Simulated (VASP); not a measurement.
# Be in VASP: notebook

Runs on Be. Level: PBE. Tasks: single point, relaxation of the atoms.

All numbers are computed with VASP 6.6.1; they aren't measurements. Logs are shortened: lines on timing, memory, paths and dates and some standing lists are left out, and cuts for length are marked.

### 1 The cell of the first run

The cell holds a slab with vacuum, 5 atoms: a = 2.261 Å, b = 2.261 Å, c = 23.138 Å, α = 90.00°, β = 90.00°, γ = 120.00°.

### 2 Single point, PBE

INCAR reads:

```
SYSTEM = Be
PREC = Accurate
ENCUT = 520
EDIFF = 1E-6
ISMEAR = -1
SIGMA = 0.05
LREAL = .FALSE.
LASPH = .TRUE.
NELM = 100
ALGO = Normal
ISIF = 2
LWAVE = .FALSE.
LCHARG = .FALSE.
GGA = PE
NBANDS = 13
```

KPOINTS reads:

```
regular mesh
0
G
  21 21 1
  0 0 0
```

POSCAR reads:

```
Be
1.0
    2.2613065234      0.0000000000      0.0000000000
   -1.1306532617      1.9583488950      0.0000000000
    0.0000000000      0.0000000000     23.1380000000
Be
5
Direct
    0.0000000000      0.0000000000      0.3420461775
    0.3333333333      0.6666666667      0.4218759128
    0.0000000000      0.0000000000      0.5000000565
    0.3333333333      0.6666666667      0.5781239784
    0.0000000000      0.0000000000      0.6579538746
```

Potentials or basis: VASP PAW PBE potentials, release 64 (Be).

Command:

```bash
$ cat potpaw_PBE.64/Be/POTCAR > POTCAR
$ mpirun -np 1 vasp_std > vasp.out
```

OUTCAR:

```text
SYSTEM = Be
   PREC = Accurate
   ENCUT = 520
   EDIFF = 1E-6
   ISMEAR = -1
   LREAL = .FALSE.
   LASPH = .TRUE.
   NELM = 100
   ISIF = 2
   GGA = PE

 ion  position               nearest neighbor table
   1  0.000  0.000  0.342-   2 2.26   2 2.26   2 2.26
   2  0.333  0.667  0.422-   3 2.23   3 2.23   3 2.23   1 2.26   1 2.26   1 2.26
   3  0.000  0.000  0.500-   4 2.23   4 2.23   4 2.23   2 2.23   2 2.23   2 2.23
   4  0.333  0.667  0.578-   3 2.23   3 2.23   3 2.23   5 2.26   5 2.26   5 2.26
   5  0.000  0.000  0.658-   4 2.26   4 2.26   4 2.26

  LATTYP: Found a hexagonal cell.
 ALAT       =     2.2613065234
 C/A-ratio  =    10.2321378197

  Lattice vectors:

 A1 = (   2.2613065234,   0.0000000000,   0.0000000000)
 A2 = (  -1.1306532617,   1.9583488950,   0.0000000000)
 A3 = (   0.0000000000,   0.0000000000,  23.1380000000)

Analysis of symmetry for initial positions (statically):
=====================================================================
 Subroutine PRICEL returns:
 Original cell was already a primitive cell.

 Routine SETGRP: Setting up the symmetry group for a
 hexagonal supercell.

 Subroutine GETGRP returns: Found 12 space group operations
 (whereof 12 operations were pure point group operations)
 out of a pool of 24 trial point group operations.

The static configuration has the point symmetry D_3h.

Analysis of symmetry for dynamics (positions and initial velocities):
=====================================================================
 Subroutine PRICEL returns:
 Original cell was already a primitive cell.

 Routine SETGRP: Setting up the symmetry group for a
 hexagonal supercell.

 Subroutine GETGRP returns: Found 12 space group operations
 (whereof 12 operations were pure point group operations)
 out of a pool of 24 trial point group operations.

The dynamic configuration has the point symmetry D_3h.

 Subroutine INISYM returns: Found 12 space group operations
 (whereof 12 operations are pure point group operations),
 and found     1 'primitive' translations

----------------------------------------------------------------------------------------

                                     Primitive cell

  volume of cell :     102.4649

  direct lattice vectors                    reciprocal lattice vectors
     2.261306523  0.000000000  0.000000000     0.442222224  0.255317120  0.000000000
    -1.130653262  1.958348895  0.000000000     0.000000000  0.510634240  0.000000000
     0.000000000  0.000000000 23.138000000     0.000000000  0.000000000  0.043218947

  length of vectors
     2.261306523  2.261306523 23.138000000     0.510634240  0.510634240  0.043218947

  position of ions in fractional coordinates (direct lattice)
     0.000000000  0.000000000  0.342046178
     0.333333333  0.666666667  0.421875913
     0.000000000  0.000000000  0.500000056
     0.333333333  0.666666667  0.578123978
     0.000000000  0.000000000  0.657953875

  ion indices of the primitive-cell ions
   primitive index   ion index
                 1           1
                 2           2
                 3           3
                 4           4
                 5           5

----------------------------------------------------------------------------------------

 KPOINTS: regular mesh

Automatic generation of k-mesh.
 Grid dimensions read from file:
 generate k-points for:   21   21    1

 Generating k-lattice:

  Cartesian coordinates                     Fractional coordinates (reciprocal lattice)
     0.021058201  0.012157958  0.000000000     0.047619048 -0.000000000  0.000000000
     0.000000000  0.024315916  0.000000000     0.000000000  0.047619048  0.000000000
     0.000000000  0.000000000  0.043218947     0.000000000  0.000000000  1.000000000

  Length of vectors
     0.024315916  0.024315916  0.043218947

  Shift w.r.t. Gamma in fractional coordinates (k-lattice)
     0.000000000  0.000000000  0.000000000

 Subroutine IBZKPT returns following result:
 ===========================================

 Found     48 irreducible k-points:

 Following reciprocal coordinates:
            Coordinates               Weight
  0.000000  0.000000  0.000000      1.000000
  0.047619 -0.000000  0.000000      6.000000
  0.095238 -0.000000  0.000000      6.000000
  0.142857 -0.000000  0.000000      6.000000
  0.190476 -0.000000  0.000000      6.000000
  0.238095 -0.000000  0.000000      6.000000
[... 16 lines left out ...]
  0.142857  0.095238  0.000000     12.000000
  0.190476  0.095238  0.000000     12.000000
 [... further k-points ...]
   k-points           NKPTS =     48   k-points in BZ     NKDIM =     48   number of bands    NBANDS=     13
   number of dos      NEDOS =    301   number of ions     NIONS =      5
   total plane-waves  NPLWV =  58320
   dimension x,y,z NGX =    18 NGY =   18 NGZ =  180
   dimension x,y,z NGXF=    36 NGYF=   36 NGZF=  360
   ions per type =               5
   NGX,Y,Z   is equivalent  to a cutoff of  13.23, 13.23, 12.93 a.u.
   NGXF,Y,Z  is equivalent  to a cutoff of  26.47, 26.47, 25.87 a.u.
 SYSTEM =  Be
   PREC   = accura    normal or accurate (medium, high low for compatibility)
   ISTART =      0    job   : 0-new  1-cont  2-samecut
   ICHARG =      2    charge: 1-file 2-atom 10-const
   ISPIN  =      1    spin polarized calculation?
   LNONCOLLINEAR =      F non collinear calculations
   LSORBIT =      F    spin-orbit coupling
   LASPH  =      T    aspherical Exc in radial PAW
   ENCUT  =  520.0 eV  38.22 Ry    6.18 a.u.   4.20  4.20 43.02*2*pi/ulx,y,z
   NELM   =    100;   NELMIN=  2; NELMDL= -5     # of ELM steps
   EDIFF  = 0.1E-05   stopping-criterion for ELM
   LREAL  =      F    real-space projection
   EDIFFG = 0.1E-04   stopping-criterion for IOM
   NSW    =      0    number of steps for IOM
   IBRION =     -1    ionic relax: 0-MD 1-quasi-New 2-CG
   NFREE  =      0    steps in history (QN), initial steepest desc. (CG)
   ISIF   =      2    stress and relaxation
   ISYM   =      2    0-nonsym 1-usesym 2-fastsym
   POTIM  = 0.5000    time-step for ionic-motion
   TEBEG  =    0.0;   TEEND  =   0.0 temperature during run
   PSTRESS=    0.0 pullay stress
   NELECT =      10.0000    total number of electrons
   NUPDOWN=      -1.0000    fix difference up-down
   EMIN   =  10.00;   EMAX   =-10.00  energy-range for DOS
   EFERMI =   0.00;   METHOD = LEGACY
   ISMEAR =    -1;   SIGMA  =   0.05  broadening in eV -4-tet -1-fermi 0-gaus
   EFERMI_NEDOS =   21; number of points for ismear=-14 and -15
   IALGO  =     38    algorithm
   IMIX   =      4    mixing-type and parameters
     AMIX     =   0.40;   BMIX     =  1.00
     AMIX_MAG =   1.60;   BMIX_MAG =  1.00
  volume/ion in A,a.u.               =      20.49       138.29
  Fermi-wavevector in a.u.,A,eV,Ry     =   0.753731  1.424345  7.729612  0.568110
  Thomas-Fermi vector in A             =   1.851237
   LORBIT       =      0    0 simple, 1 ext, 2 COOP (PROOUT), +10 PAW based schemes
   GGA     = PE    functional components
   LHFCALC =     F    Hartree Fock is set to
   AEXX    =    0.0000 exact exchange contribution
   IVDW    =     0    specifies the selected vdW correction
   LEPSILON=     F    determine dielectric tensor
   LRPA    =     F    only Hartree local field effects (RPA)
 non-spin polarized calculation
  energy-cutoff  :      520.00
  volume of cell :      102.46
 maximum number of plane-waves:      2802
 NGX is ok and might be reduce to    18

 number of electron      10.0000000 magnetization

 Free energy of the ion-electron system (eV)
  ---------------------------------------------------
  ext. energy  EPLUGINS =         0.00000000
  ---------------------------------------------------
  free energy    TOTEN  =       -17.85601383 eV

  energy without entropy =      -17.84252394  energy(sigma->0) =      -17.84926889

 E-fermi :  -0.7756     XC(G=0):  -4.9998

 val. band max:       -0.7997771347   @ k =   0.1905   0.0952   0.0000
 cond. band min:      -0.6670960277   @ k =   0.3333   0.2857   0.0000
 fundamental gap:      0.1326811070
 Fermi energy:        -0.7755771404

 k-point     1 :       0.0000    0.0000    0.0000
  band No.  band energies     occupation
      1     -11.0950      2.00000
      2     -10.0558      2.00000
      3      -8.6248      2.00000
      4      -6.7575      2.00000
      5      -3.7714      2.00000
      6      -3.0622      2.00000
      7       2.3077      0.00000
      8       3.8559      0.00000
      9       4.3584      0.00000
     10       5.4370      0.00000
     11       5.7281      0.00000
     12       7.6768      0.00000
     13       7.9337      0.00000

 k-point     2 :       0.0476   -0.0000    0.0000
  band No.  band energies     occupation
      1     -11.0292      2.00000
      2      -9.9893      2.00000
      3      -8.5571      2.00000
      4      -6.6870      2.00000
      5      -3.7024      2.00000
      6      -2.9808      2.00000
      7       2.3522      0.00000
      8       3.9322      0.00000
      9       4.4419      0.00000
     10       5.5203      0.00000
     11       5.8003      0.00000
     12       7.7473      0.00000
     13       8.0107      0.00000

 k-point     3 :       0.0952   -0.0000    0.0000
  band No.  band energies     occupation
      1     -10.8317      2.00000
      2      -9.7899      2.00000
      3      -8.3545      2.00000
      4      -6.4764      2.00000
      5      -3.4968      2.00000
      6      -2.7368      2.00000
      7       2.4831      0.00000
      8       4.1587      0.00000
      9       4.6924      0.00000
     10       5.7701      0.00000
     11       6.0149      0.00000
     12       7.9578      0.00000
     13       8.2391      0.00000

 k-point     4 :       0.1429   -0.0000    0.0000
  band No.  band energies     occupation
      1     -10.5026      2.00000
      2      -9.4580      2.00000
      3      -8.0181      2.00000
      4      -6.1281      2.00000
      5      -3.1600      2.00000
      6      -2.3308      2.00000
      7       2.6911      0.00000
      8       4.5262      0.00000
      9       5.1095      0.00000
     10       6.1850      0.00000
     11       6.3649      0.00000
     12       8.3024      0.00000
     13       8.6069      0.00000

 k-point     5 :       0.1905   -0.0000    0.0000
  band No.  band energies     occupation
      1     -10.0420      2.00000
      2      -8.9944      2.00000
      3      -7.5500      2.00000
      4      -5.6470      2.00000
      5      -2.7031      2.00000
      6      -1.7647      2.00000
      7       2.9521      0.00000
      8       5.0081      0.00000
      9       5.6888      0.00000
     10       6.7579      0.00000
     11       6.8281      0.00000
     12       8.7468      0.00000
     13       9.0620      0.00000
[... 257 lines left out ...]
 k-point    22 :       0.0952    0.0952    0.0000
  band No.  band energies     occupation
      1     -10.3049      2.00000
      2      -9.2588      2.00000
      3      -7.8166      2.00000
      4      -5.9204      2.00000
      5      -2.9607      2.00000
      6      -2.0876      2.00000
      7       2.8168      0.00000
      8       4.7424      0.00000
      9       5.3603      0.00000
     10       6.4341      0.00000
     11       6.5752      0.00000
     12       8.5130      0.00000
     13       8.8246      0.00000

 k-point    23 :       0.1429    0.0952    0.0000
  band No.  band energies     occupation
      1      -9.8438      2.00000
      2      -8.7952      2.00000
      3      -7.3492      2.00000
      4      -5.4414      2.00000
      5      -2.5088      2.00000
      6      -1.5220      2.00000
      7       3.0843      0.00000
      8       5.2174      0.00000
      9       5.9407      0.00000
     10       7.0079      0.00000
     11       7.0442      0.00000
     12       8.9679      0.00000
     13       9.2772      0.00000

 k-point    24 :       0.1905    0.0952    0.0000
  band No.  band energies     occupation
      1      -9.2515      2.00000
      2      -8.2015      2.00000
      3      -6.7540      2.00000
      4      -4.8384      2.00000
      5      -1.9605      2.00000
      6      -0.7998      1.23738
      7       3.3616      0.00000
      8       5.7220      0.00000
      9       6.6594      0.00000
     10       7.5532      0.00000
     11       7.6995      0.00000
     12       8.4801      0.00000
     13       9.0828      0.00000

 [... further k-points ...]

------------------------ aborting loop because EDIFF is reached ----------------------------------------

  FORCE on cell =-STRESS in cart. coord.  units (eV):
  Direction    XX          YY          ZZ          XY          YZ          ZX
  --------------------------------------------------------------------------------------
  -------------------------------------------------------------------------------------
  Total       -1.7782938     -1.7782938      0.0357250      0.0000000      0.0000000      0.0000000
  in kB      -27.8060165    -27.8060165      0.5586086      0.0000000      0.0000000      0.0000000
  external PRESSURE =     -18.3511414 kB  Pullay stress =       0.0000000 kB

 VOLUME and BASIS-vectors are now :
 -----------------------------------------------------------------------------
  energy-cutoff  :      520.00
  volume of cell :      102.46
      direct lattice vectors                 reciprocal lattice vectors
     2.261306523  0.000000000  0.000000000     0.442222224  0.255317120  0.000000000
    -1.130653262  1.958348895  0.000000000     0.000000000  0.510634240  0.000000000
     0.000000000  0.000000000 23.138000000     0.000000000  0.000000000  0.043218947

 POSITION                                       TOTAL-FORCE (eV/Angst)
 -----------------------------------------------------------------------------------
      0.00000      0.00000      7.91426        -0.000000      0.000000     -0.002522
     -0.00000      1.30557      9.76136         0.000000     -0.000000     -0.005174
      0.00000      0.00000     11.56900        -0.000000     -0.000000     -0.000000
     -0.00000      1.30557     13.37663        -0.000000     -0.000000      0.005174
      0.00000      0.00000     15.22374         0.000000     -0.000000      0.002522
 -----------------------------------------------------------------------------------
    total drift:                                0.000000     -0.000000      0.000000

  FREE ENERGIE OF THE ION-ELECTRON SYSTEM (eV)
  ---------------------------------------------------
  free  energy   TOTEN  =       -17.8560138283 eV

  energy  without entropy=      -17.8425239425  energy(sigma->0) =      -17.84926889
```

Run time: 2.7 min. Hardware: 1 thread of Intel Xeon 8259CL, shared host; peak memory 0.24 GiB.

What came out:

```yaml
Free_energy: -17.8560 eV
Largest_force: 0.005 eV/Å
Band_gap_on_the_k_mesh: zero (bands 5 and 6 overlap by 3.13 eV)
```

Forces in eV/Å, atoms in the order of the input:
```
Be   0.000  0.000 -0.003
Be   0.000  0.000 -0.005
Be   0.000  0.000  0.000
Be   0.000  0.000  0.005
Be   0.000  0.000  0.003
```

Caveat: there is no dipole correction, which matters where the two faces differ.

### 3 Relaxation of the atoms, PBE

INCAR reads:

```
PREC = Accurate ; ENCUT = 520
EDIFF = 1E-6 ; ISMEAR = -1
SIGMA = 0.05 ; LREAL = F
LASPH = T ; NELM = 100
ALGO = Normal ; ISIF = 2
LWAVE = F ; LCHARG = F
LDIPOL = T ; IDIPOL = 3
DIPOL = 0.5 0.5 0.500 ; GGA = PE
IBRION = 2 ; NSW = 60
EDIFFG = -0.01
```

KPOINTS reads:

```
Automatic mesh
0
Gamma
  21 21 1
```

POSCAR reads:

```
Be
1.0
    2.2613065234      0.0000000000      0.0000000000
   -1.1306532617      1.9583488950      0.0000000000
    0.0000000000      0.0000000000     23.1380000000
Be
5
Direct
    0.0000000000      0.0000000000      0.3457505600
    0.3333333340      0.6666666660      0.4228752801
    0.0000000000      0.0000000000      0.4999999998
    0.3333333340      0.6666666660      0.5771247199
    0.0000000000      0.0000000000      0.6542494400
```

Potentials or basis: VASP PAW PBE potentials, release 64 (Be).

Command:

```bash
$ cat potpaw_PBE.64/Be/POTCAR > POTCAR
$ mpirun -np 1 vasp_std > vasp.out
```

Run time: 5.6 min. Hardware: 1 thread of Intel Xeon 8259CL, shared host; peak memory 0.24 GiB.

Results (log left out):

```
Free energy               : -17.8560 eV
Energy gained by relaxing : 2.8 meV/atom
Ionic steps               : 8
Band gap on the k mesh    : zero (bands 5 and 6 overlap by 3.14 eV)
```

Forces on the atoms (eV/Å):
```
Be   0.000  0.000  0.002
Be   0.000  0.000 -0.002
Be   0.000  0.000  0.000
Be   0.000  0.000  0.002
Be   0.000  0.000 -0.002
```

Step by step:
```csv
step,energy change (eV),largest force (eV/Å),pressure (GPa)
1,0.0000,0.1847,-0.96
2,-0.0035,0.1424,-1.05
3,-0.0065,0.1253,-1.26
4,-0.0065,0.1057,-1.24
5,-0.0083,0.0907,-1.32
6,-0.0122,0.0486,-1.57
7,-0.0131,0.0244,-2.05
8,-0.0138,0.0022,-1.87
```

Final structure:
```
Be
1.0
     2.26131    0.00000    0.00000
    -1.13065    1.95835    0.00000
     0.00000    0.00000   23.13800
Be
5
Cartesian
  0.0000 0.0000 7.9105
  0.0000 1.3056 9.7593
  0.0000 0.0000 11.5690
  0.0000 1.3056 13.3787
  0.0000 0.0000 15.2275
```

Levels at points of the mesh, in eV from the Fermi level:
| k point | band 1 | band 2 | band 3 | band 4 | band 5 | band 6 | band 7 | band 8 | band 9 |
| --- | --- | --- | --- | --- | --- | --- | --- | --- | --- |
| (0.00, 0.00, 0.00) | -10.31 | -9.28 | -7.85 | -5.98 | -3.00 | -2.29 | 3.07 | 4.62 | 5.08 |

The gap in the log of VASP goes by the Fermi energy; the results here count the filled bands.